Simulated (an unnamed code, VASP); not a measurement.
# Lu in VASP and in the unnamed code

File INCAR:

```
SYSTEM = Lu
AGGAC = 1.0 ; AGGAX = 1.0
ALDAC = 0.0 ; ALDAX = 1.0
ALGO = Normal ; EDIFF = 1E-6
ENCUT = 520 ; GGA = B5
ISIF = 2 ; ISMEAR = -1
LASPH = .TRUE. ; LCHARG = .FALSE.
LREAL = .FALSE. ; LWAVE = .FALSE.
NBANDS = 44 ; NELM = 100
PREC = Accurate ; SIGMA = 0.1
```

File KPOINTS:

```
k-points
0
G
  8 8 10
  0 0 0
```

POSCAR

```
Lu
1.0
    5.6819750784      0.0000000000      0.0000000000
   -2.8409875392      4.9207347615      0.0000000000
    0.0000000000      0.0000000000      3.5725603066
Lu
3
Direct
    1.0000000000      1.0000000000      0.0000000000
    0.3333333333      0.6666666667      0.5000000000
    0.6666666667      0.3333333333      0.5000000000
```

Input for the unnamed code:

```yaml
crystal:
  lattice:
    - [5.6819750784, 0.0, 0.0]
    - [-2.8409875392, 4.9207347615, 0.0]
    - [0.0, 0.0, 3.5725603066]
  atoms:
    - { symbol: Lu, position: [1.0, 1.0, 0.0] }
    - { symbol: Lu, position: [0.3333333333, 0.6666666667, 0.5] }
    - { symbol: Lu, position: [0.6666666667, 0.3333333333, 0.5] }
hamiltonian:
  xc: blyp
  pseudopotentials:
    kind: paw
    paw:
      Lu: "pseudopotentials/Lu.paw"
basis:
  ecutwfc: 420
  fft_grid_basis: typed
kpoints:
  mp_grid: { grid: [8, 8, 10], shift: [0, 0, 0] }
magnetization:
  spin_polarized: false
scf:
  occupations: { method: fermi_dirac, width: 0.1 }
  lower_state_search: "off"
output:
  stress: true
```

Alike in both runs: task single point; functional BLYP; k mesh 8 × 8 × 10; occupations fermi-dirac, width 0.1 eV; no spin polarisation.

|  | VASP | unnamed code |
| --- | --- | --- |
| version | VASP 6.6.1 | unnamed code |
| potentials or method | VASP PAW PBE potentials, release 64 (Lu) | plane waves (420 eV) with PAW, scalar-relativistic |
| plane-wave cutoff (eV) | 520 | 420 |
| valence electrons in the cell | 75 | 75 |

|  | VASP | unnamed code | unnamed code less VASP |
| --- | --- | --- | --- |
| pressure (GPa) | -3.7 | -3.9 | -0.22 |
| traceless stress, the component that is largest in VASP (GPa) | 0.11 | 0.13 | +0.012 |

VASP's potentials were made for PBE, not for BLYP.

Neither program's run includes spin-orbit coupling.

How long it took:

|  | VASP | unnamed code |
| --- | --- | --- |
| wall time | not given | 13 s |
| run on | 1 core | 2 threads |
| processor | Intel Xeon 6975P-C (Granite Rapids) | Arm Neoverse V1 |
| launch command | `mpirun -np 1 vasp_std > vasp.out` | not recorded |

Each time is that of a single run on a shared host, so it is rough. A time includes anything else that the run computed. The unnamed code was a development build. These times show the scale of the cost.
